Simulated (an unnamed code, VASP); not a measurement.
**TiNi: VASP beside the unnamed code**

```
CELL_PARAMETERS angstrom
2.83718 0.00000 0.00000
0.00000 2.83718 0.00000
0.00000 0.00000 2.83718
ATOMIC_POSITIONS crystal
Ti 0.50000 0.50000 0.50000
Ni 0.00000 0.00000 0.00000
```

Change from the starting cell: equal strain along all axes, cell held, atoms relaxed: -4.5 %.

Alike in both runs: task single point; functional PBEsol; k mesh 18 × 18 × 18; occupations gaussian, width 0.1 eV; no spin polarisation.

|  | VASP | unnamed code |
| --- | --- | --- |
| version | VASP 6.6.1 | unnamed code |
| potentials or method | VASP PAW PBE potentials, release 64 (Ti_sv, Ni), cutoff 520 eV | scalar-relativistic, plane waves, PAW |
| valence electrons in the cell | 22 | 30 |

VASP gave:

| Item | Value |
| --- | --- |
| gap on the k mesh at the Fermi level (eV) | none |
| pressure (GPa) | 31.7 |

**Question.** What did the unnamed code give for the same quantities?

**Answer.** gap on the k mesh at the Fermi level (eV): none; pressure (GPa): 32.3.

VASP's potentials were made for PBE, not for PBEsol. A gap of «none» marks a metal or a gap that the smearing closes. Both programs put the cell under a high pressure, so it lies far from rest at this level. With one functional, cell and mesh, what is left measures potentials, basis and numerics. VASP's potentials hold 22 valence electrons a cell and the unnamed code's 30, so a difference there can come from the potentials and not from the codes.

Cost of the runs:

- unnamed code: 2.8 s of wall time on 1 thread of an Intel Xeon 6975P-C (Granite Rapids), started by `dft run input.yaml --threads 1 --pin off --max-ram 2560MiB --backend cpu --events-out ev --progress --plain --runs-dir out`.

Each time is that of a single run on a shared host, so it is rough. A time includes anything else that the run computed. The unnamed code was a development build.
